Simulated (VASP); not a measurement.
A run of VASP 6.6.1:

The input INCAR:

```
SYSTEM = MgPd
ALGO     = Normal         ! electronic algorithm
EDIFF    = 1E-6           ! SCF threshold, eV
ENCUT    = 520            ! plane-wave cutoff, eV
ISIF     = 2              ! what is computed and relaxed
ISMEAR   = -1             ! smearing method
LASPH    = .TRUE.         ! aspherical terms in the spheres
LCHARG   = .TRUE.         ! write CHGCAR
LELF     = .TRUE.         ! ELF
LREAL    = .FALSE.        ! projectors in reciprocal space
LVHAR    = .TRUE.       
LWAVE    = .FALSE.        ! write WAVECAR
NBANDS   = 13             ! bands
NELM     = 60             ! most SCF steps
PREC     = Accurate       ! precision mode
SIGMA    = 0.1            ! smearing width, eV
```

KPOINTS

```
k-points
0
G
  6 6 6
  0 0 0
```

The input POSCAR:

```
MgPd
1.0
    3.1652579132      0.0000000000      0.0000000000
    0.0000000000      3.1652579132      0.0000000000
    0.0000000000      0.0000000000      3.1652579132
Mg Pd
1 1
Direct
    0.0301200000      0.0760700000      0.0069200000
    0.4901100000      0.5303400000      0.4926200000
```

Potentials or basis: VASP PAW LDA potentials, release 64 (Mg, Pd).

Command:

```sh
$ cat potpaw_LDA.64/Mg/POTCAR potpaw_LDA.64/Pd/POTCAR > POTCAR
$ mpirun -np 1 vasp_std > vasp.out
```

Hardware: 1 thread of AMD EPYC 7R13 Processor (Zen 3) (shared host).

How long does it take, and how much memory?

Wall time 20 s on 1 thread of AMD EPYC 7R13 Processor (Zen 3), on a shared host, peak memory 0.14 GiB. Counts: scf iterations 12, k points 112.
